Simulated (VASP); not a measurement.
A run of VASP 6.6.1 is set up as follows.

The input INCAR:

```
SYSTEM = AlCr2C
PREC = Accurate ; ENCUT = 600
EDIFF = 1E-6 ; ISMEAR = 0
SIGMA = 0.1 ; LREAL = .FALSE.
LASPH = .TRUE. ; NELM = 100
ALGO = Normal ; ISIF = 3
LWAVE = .FALSE. ; LCHARG = .FALSE.
GGA = PE ; IBRION = 2
NSW = 90 ; EDIFFG = -0.04
```

File KPOINTS:

```
Automatic mesh
0
G
  4 4 6
  0 0 0
```

The input POSCAR:

```
AlCr2C
1.0
    3.8112776865      0.0000000000      0.0000000000
    0.0000000000      3.8112776865      0.0000000000
    0.0000000000      0.0000000000      3.5529629558
Al Cr C
1 2 1
Direct
    0.5000000000      0.5000000000      0.0000000000
    0.5000000000      0.0000000000      0.5000000000
    0.0000000000      0.5000000000      0.5000000000
    0.0000000000      0.0000000000      0.5000000000
```

Potentials or basis: VASP PAW PBE potentials, release 64 (Al, Cr_pv, C).

Command:

```bash
$ cat potpaw_PBE.64/Al/POTCAR potpaw_PBE.64/Cr_pv/POTCAR potpaw_PBE.64/C/POTCAR > POTCAR
$ mpirun -np 1 vasp_std > vasp.out
```

(1) Predict the relaxed volume.

(2) What does it give for the relaxed cell?

## Answers

(1) 12.92 Å³/atom.

(2) a = 3.816 Å, b = 3.816 Å, c = 3.551 Å, α = 90.00°, β = 90.00°, γ = 90.00°.

Caveat: the k points lie up to 0.41 Å⁻¹ apart in the final cell, too coarse for converged energies and pressures of a metal; the run has no spin polarisation.

Time and hardware: the PBE cell relaxation behind this (4 atoms in its input) took 1.8 min of wall time on one MPI rank of Intel Xeon 8259CL. The host was shared with other jobs.
